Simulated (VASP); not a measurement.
# CdS (F-43m) in VASP: a series of runs

CdS is run at these levels: PBE; tasks: vibrations by perturbation theory.

Program: VASP 6.6.1. These are calculated values, not measurements. Logs are shortened: lines on timing, memory, paths and dates and some standing lists are left out, and cuts for length are marked.

### Step 1. The cell of the first run

The structure is cubic, space group F-43m (No. 216). Conventional cell: a = 5.926 Å, b = 5.926 Å, c = 5.926 Å, α = 90.00°, β = 90.00°, γ = 90.00°. Within 3.4 Å of Cd (site symmetry -43m) lie 4 S at 2.57 Å. Within 3.4 Å of S (site symmetry -43m) lie 4 Cd at 2.57 Å.

### Step 2. Vibrations by perturbation theory, PBE

Input file INCAR:

```
SYSTEM = CdS
PREC     = Accurate       ! precision mode
ENCUT    = 500            ! plane-wave cutoff, eV
EDIFF    = 1E-8           ! SCF threshold, eV
ISMEAR   = 0              ! smearing method
SIGMA    = 0.01           ! smearing width, eV
LREAL    = .FALSE.        ! projectors in reciprocal space
LASPH    = .TRUE.         ! aspherical terms in the spheres
NELM     = 120            ! most SCF steps
ALGO     = Normal         ! electronic algorithm
ISIF     = 2              ! what is computed and relaxed
LWAVE    = .FALSE.        ! write WAVECAR
LCHARG   = .FALSE.        ! write CHGCAR
GGA      = PE             ! functional
IBRION   = 8              ! ionic algorithm
NSW      = 1              ! ionic steps
LEPSILON = .TRUE.         ! dielectric tensor by DFPT
GGA_COMPAT= .FALSE.
```

Input file KPOINTS:

```
Automatic mesh
0
G
  8 8 8
  0 0 0
```

Input file POSCAR:

```
CdS
1.0
    0.0000000000      2.9632110747      2.9632110747
    2.9632110747      0.0000000000      2.9632110747
    2.9632110747      2.9632110747      0.0000000000
Cd S
1 1
Direct
    0.0000000000      0.0000000000      0.0000000000
    0.2500000000      0.2500000000      0.2500000000
```

Potentials or basis: VASP PAW PBE potentials, release 64 (Cd, S).

Run with:

```bash
$ cat potpaw_PBE.64/Cd/POTCAR potpaw_PBE.64/S/POTCAR > POTCAR
$ mpirun -np 1 vasp_std > vasp.out
```

OUTCAR:

```text
SYSTEM = CdS
   PREC = Accurate
   ENCUT = 500
   EDIFF = 1E-8
   ISMEAR = 0
   LREAL = .FALSE.
   LASPH = .TRUE.
   NELM = 120
   ISIF = 2
   GGA = PE
   IBRION = 8
   NSW = 1
   LEPSILON = .TRUE.

 ion  position               nearest neighbor table
   1  0.000  0.000  0.000-   2 2.57   2 2.57   2 2.57   2 2.57
   2  0.250  0.250  0.250-   1 2.57   1 2.57   1 2.57   1 2.57

  LATTYP: Found a face centered cubic cell.
 ALAT       =     5.9264221494

  Lattice vectors:

 A1 = (   0.0000000000,   2.9632110747,   2.9632110747)
 A2 = (   2.9632110747,   0.0000000000,   2.9632110747)
 A3 = (   2.9632110747,   2.9632110747,   0.0000000000)

Analysis of symmetry for initial positions (statically):
=====================================================================
 Subroutine PRICEL returns:
 Original cell was already a primitive cell.

 Routine SETGRP: Setting up the symmetry group for a
 face centered cubic supercell.

 Subroutine GETGRP returns: Found 24 space group operations
 (whereof 24 operations were pure point group operations)
 out of a pool of 48 trial point group operations.

The static configuration has the point symmetry T_d .

Analysis of symmetry for dynamics (positions and initial velocities):
=====================================================================
 Subroutine PRICEL returns:
 Original cell was already a primitive cell.

 Routine SETGRP: Setting up the symmetry group for a
 face centered cubic supercell.

 Subroutine GETGRP returns: Found 24 space group operations
 (whereof 24 operations were pure point group operations)
 out of a pool of 48 trial point group operations.

The dynamic configuration has the point symmetry T_d .

 Subroutine INISYM returns: Found 24 space group operations
 (whereof 24 operations are pure point group operations),
 and found     1 'primitive' translations

----------------------------------------------------------------------------------------

                                     Primitive cell

  volume of cell :      52.0377

  direct lattice vectors                    reciprocal lattice vectors
     0.000000000  2.963211075  2.963211075    -0.168735870  0.168735870  0.168735870
     2.963211075  0.000000000  2.963211075     0.168735870 -0.168735870  0.168735870
     2.963211075  2.963211075  0.000000000     0.168735870  0.168735870 -0.168735870

  length of vectors
     4.190613290  4.190613290  4.190613290     0.292259101  0.292259101  0.292259101

  position of ions in fractional coordinates (direct lattice)
     0.000000000  0.000000000  0.000000000
     0.250000000  0.250000000  0.250000000

  ion indices of the primitive-cell ions
   primitive index   ion index
                 1           1
                 2           2

----------------------------------------------------------------------------------------

 KPOINTS: Automatic mesh

Automatic generation of k-mesh.
 Grid dimensions read from file:
 generate k-points for:    8    8    8

[... 533 lines left out ...]
 ------------------------------------------------------

 Free energy of the ion-electron system (eV)
  ---------------------------------------------------
  ---------------------------------------------------
  free energy    TOTEN  =        -0.88418753 eV

  energy without entropy =       -0.88418753

------------------------ aborting loop because EDIFF is reached ----------------------------------------

--------------------------------------- Ionic step        2  -------------------------------------------

------------------------ aborting loop because EDIFF is reached ----------------------------------------

--------------------------------------- Ionic step        3  -------------------------------------------

------------------------ aborting loop because EDIFF is reached ----------------------------------------

 PIEZOELECTRIC TENSOR FIELD DIRECTION 3  (e Angst)
 -----------------------------------------------------------------------------
    -0.00083 -2.11297  0.00000           ( -0.00000  0.02969  0.00000)
    -2.11297 -0.00083  0.00000           (  0.02969 -0.00000  0.00000)
     0.00000  0.00000 -0.00034           (  0.00000  0.00000 -0.00000)

 PIEZOELECTRIC TENSOR FIELD DIRECTION 3  (C/m^2)
 -----------------------------------------------------------------------------
    -0.00026 -0.65056  0.00000
    -0.65056 -0.00026  0.00000
     0.00000  0.00000 -0.00010

--------------------------------------- Ionic step        4  -------------------------------------------

------------------------ aborting loop because EDIFF is reached ----------------------------------------

[... ionic steps 5 to 6 ...]

--------------------------------------- Ionic step        7  -------------------------------------------

 Free energy of the ion-electron system (eV)
  ---------------------------------------------------
  ---------------------------------------------------
  free energy    TOTEN  =        -0.10791827 eV

  energy without entropy =       -0.10791827

------------------------ aborting loop because EDIFF is reached ----------------------------------------

 INTERNAL STRAIN TENSOR  FOR ION    2  DIRECTION 1   (eV/Angst):
 -----------------------------------------------------------------------------
     0.01137  0.00000  0.00000
     0.00000 -0.00258 -5.35571
     0.00000 -5.35571 -0.00258

 MACROSCOPIC STATIC DIELECTRIC TENSOR (including local field effects in DFT)
 ------------------------------------------------------
           6.695482    -0.000000    -0.000000
           0.000000     6.695482     0.000000
          -0.000000     0.000000     6.695482
 ------------------------------------------------------

 PIEZOELECTRIC TENSOR (including local field effects)  for field in x, y, z        (e  Angst)
          XX          YY          ZZ          XY          YZ          ZX
  --------------------------------------------------------------------------------
  x     0.00000    -0.00000    -0.00000     0.00000    -2.12674     0.00000
  y     0.00000     0.00000     0.00000     0.00000    -0.00000    -2.12674
  z    -0.00000    -0.00000     0.00000    -2.12674     0.00000     0.00000

 PIEZOELECTRIC TENSOR (including local field effects)  for field in x, y, z        (C/m^2)
          XX          YY          ZZ          XY          YZ          ZX
  --------------------------------------------------------------------------------
  x     0.00000    -0.00000    -0.00000     0.00000    -0.65480     0.00000
  y     0.00000     0.00000     0.00000     0.00000    -0.00000    -0.65480
  z    -0.00000    -0.00000     0.00000    -0.65480     0.00000     0.00000

 BORN EFFECTIVE CHARGES (including local field effects) (in |e|, cummulative output)
 ---------------------------------------------------------------------------------
 ion    1
    1     2.26370    -0.00000    -0.00000
    2     0.00000     2.26370     0.00000
    3    -0.00000     0.00000     2.26370
 ion    2
    1    -2.26370     0.00000     0.00000
    2    -0.00000    -2.26370     0.00000
    3     0.00000    -0.00000    -2.26370

 INTERNAL STRAIN TENSOR FOR ION    2 for displacements in x,y,z  (eV/Angst):
          X           Y           Z          XY          YZ          ZX
  --------------------------------------------------------------------------------
  x    -0.00000    -0.00000    -0.00000     0.00000    -5.35571     0.00000
  y     0.00000    -0.00000     0.00000     0.00000     0.00000    -5.35571
  z     0.00000     0.00000    -0.00000    -5.35571     0.00000     0.00000

 SECOND DERIVATIVES (NOT SYMMETRIZED)
 ------------------------------------
               1X          1Y          1Z          2X          2Y          2Z
  1X    -4.414835    0.000000    0.000000    4.414835    0.000000    0.000000
  1Y     0.000000   -4.414835    0.000000    0.000000    4.414835    0.000000
  1Z     0.000000    0.000000   -4.414835    0.000000    0.000000    4.414835
  2X     4.397970    0.000000    0.000000   -4.397970    0.000000    0.000000
  2Y     0.000000    4.397970    0.000000    0.000000   -4.397970    0.000000
  2Z     0.000000    0.000000    4.397970    0.000000    0.000000   -4.397970

 Eigenvectors and eigenvalues of the dynamical matrix
 ----------------------------------------------------

   1 f  =    6.566505 THz    41.258568 2PiTHz  219.035033 cm-1    27.156871 meV
             X         Y         Z           dx          dy          dz
      0.000000  0.000000  0.000000     0.000000    0.471813    0.000000
      1.481606  1.481606  1.481606     0.000000   -0.881699    0.000000
[... 21 lines left out ...]
   6 f/i=    0.005228 THz     0.032846 2PiTHz    0.174372 cm-1     0.021619 meV
             X         Y         Z           dx          dy          dz
      0.000000  0.000000  0.000000     0.000000    0.000000    0.881699
      1.481606  1.481606  1.481606     0.000000    0.000000    0.471813

--------------------------------------------------------------------------------------------------------

 MACROSCOPIC STATIC DIELECTRIC TENSOR IONIC CONTRIBUTION
 ------------------------------------------------------
           4.043905    -0.000000     0.000000
          -0.000000     4.043905     0.000000
           0.000000     0.000000     4.043905
 ------------------------------------------------------

 ELASTIC MODULI CONTR FROM IONIC RELAXATION (kBar)
 Direction    XX          YY          ZZ          XY          YZ          ZX
 --------------------------------------------------------------------------------
 XX          -0.0000      0.0000     -0.0000     -0.0000     -0.0000      0.0000
 YY           0.0000     -0.0000      0.0000     -0.0000     -0.0000     -0.0000
 ZZ          -0.0000      0.0000     -0.0000     -0.0000     -0.0000      0.0000
 XY          -0.0000     -0.0000     -0.0000   -204.0758     -0.0000     -0.0000
 YZ          -0.0000     -0.0000     -0.0000     -0.0000   -204.0758      0.0000
 ZX           0.0000     -0.0000      0.0000     -0.0000      0.0000   -204.0758
 --------------------------------------------------------------------------------

 PIEZOELECTRIC TENSOR IONIC CONTR  for field in x, y, z        (C/m^2)
          XX          YY          ZZ          XY          YZ          ZX
  --------------------------------------------------------------------------------
  x     0.00000     0.00000     0.00000     0.00000     0.85481    -0.00000
  y    -0.00000     0.00000    -0.00000     0.00000    -0.00000     0.85481
  z     0.00000     0.00000     0.00000     0.85481     0.00000     0.00000
```

Wall time 5.6 min (1 thread of Intel Xeon (Emerald Rapids), shared host); peak memory 0.32 GiB.

Results:

| Quantity | Value |
| --- | --- |
| Electronic dielectric tensor (diagonal) | 6.70 |
| Born charges (mean of the diagonal) | Cd +2.26; S -2.26 e |
| Highest phonon frequency at Γ, LO-TO splitting left out | 219 cm⁻¹ |

Phonon frequencies in cm⁻¹ (negative: imaginary):
```
              q point        frequencies
(0.000, 0.000, 0.000)  0 0 0 219 219 219
```

Electronic dielectric tensor:
```
6.70 0.00 0.00
0.00 6.70 0.00
0.00 0.00 6.70
```

Born effective charge tensors (e):
atom 1, Cd
```
2.26 0.00 0.00
0.00 2.26 0.00
0.00 0.00 2.26
```
atom 2, S
```
-2.26  0.00  0.00
 0.00 -2.26  0.00
 0.00  0.00 -2.26
```

[end of part 1 of 2]
